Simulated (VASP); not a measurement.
In2AsN:

```xyz
4
Lattice="3.9291 0.0000 0.0000 0.0000 3.9291 0.0000 0.0000 0.0000 5.5226" Properties=species:S:1:pos:R:3 pbc="T T T"
N     0.0000    0.0000    0.0000
In    0.0000    1.9646    4.4196
In    1.9646    0.0000    1.1030
As    1.9646    1.9646    2.7613
```

Base run:

```yaml
Program: VASP 6.6.1
Functional: PBE
Potentials_or_basis: VASP PAW PBE potentials, release 64 (N, In_d, As)
Cutoff: 520 eV
k_mesh: 6 × 6 × 6
Occupations: fermi-dirac, width 0.02 eV
Spin: no spin polarisation
```

Its results: band gap on the k mesh zero (filled and empty bands touch); pressure 2.9 GPa; largest force 0.018 eV/Å.

**Question.** The run is repeated on the same cell with these changes: functional from PBE to r2SCAN; further incar settings from ALGO = Normal; EDIFF = 1e-07; NBANDS = 26 to ALGO = Normal; EDIFF = 1e-06; NBANDS = 26. What comes out?

**Answer.** Band gap on the k mesh zero (filled and empty bands touch); pressure 0.1 GPa; largest force 0.043 eV/Å.

Caveats: semilocal functionals underestimate gaps, and a narrow one can read as zero; spin-orbit coupling is left out, which moves the levels of the heavy elements; the PAW data sets were made with another functional, which shifts forces and pressure a little (at least some runs).

Wall time of the runs with 4 atoms in the input: PBE single point, 38 s; r2SCAN single point, 2.7 min. They ran on one MPI rank of Intel Xeon 6975P-C (Granite Rapids). Launch command: `mpirun -np 1 vasp_std > vasp.out`. The times give a sense of scale, and aren't a controlled comparison. The hosts were shared, so the times are rough.
